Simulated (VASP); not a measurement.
Set up this calculation in VASP 6.6.1, as the native input.

* Task: single point
* Functional: LDA
* Potentials or basis: VASP PAW LDA potentials, release 64 (S, Ti_sv)
* Cutoff: 400 eV
* k mesh: 12 × 12 × 1
* Occupations: gaussian, width 0.04 eV
* Spin: no spin polarisation
* Dipole correction: yes
* Further INCAR settings: ALGO = Normal; EDIFF = 1e-06; NBANDS = 19; NELMDL = -8

The structure of TiS2 lies in POSCAR:

```
TiS2
1.0
    3.2896258980      0.0000000000      0.0000000000
   -1.6448129490      2.8488995966      0.0000000000
    0.0000000000      0.0000000000     25.4600000000
S Ti
2 1
Direct
    0.3333333333      0.6666666667      0.3031742140
    0.6666666667      0.3333333333      0.4154840644
    0.0000000000      0.0000000000      0.3592646097
```

These files were run (other wordings do the same):

INCAR

```
ALGO = Normal ; DIPOL = 0.5 0.5 0.359
EDIFF = 1E-6 ; ENCUT = 400
GGA_COMPAT = F ; IDIPOL = 3
ISIF = 2 ; ISMEAR = 0
LASPH = T ; LCHARG = F
LDIPOL = T ; LREAL = F
LWAVE = F ; NBANDS = 19
NELM = 120 ; NELMDL = -8
PREC = Accurate ; SIGMA = 0.04
```

KPOINTS

```
k-points
0
Gamma
  12 12 1
```

Potentials or basis: VASP PAW LDA potentials, release 64 (S, Ti_sv).

The run is started by

```sh
$ cat potpaw_LDA.64/S/POTCAR potpaw_LDA.64/Ti_sv/POTCAR > POTCAR
$ mpirun -np 1 vasp_std > vasp.out
```

It gave:

```yaml
Largest_force: 0.026 eV/Å
Band_gap_on_the_k_mesh: zero (bands 12 and 13 overlap by 0.40 eV)
```

It took 84 s on 1 thread of Intel Xeon 8481C, with other jobs on the host, peak memory 0.26 GiB.
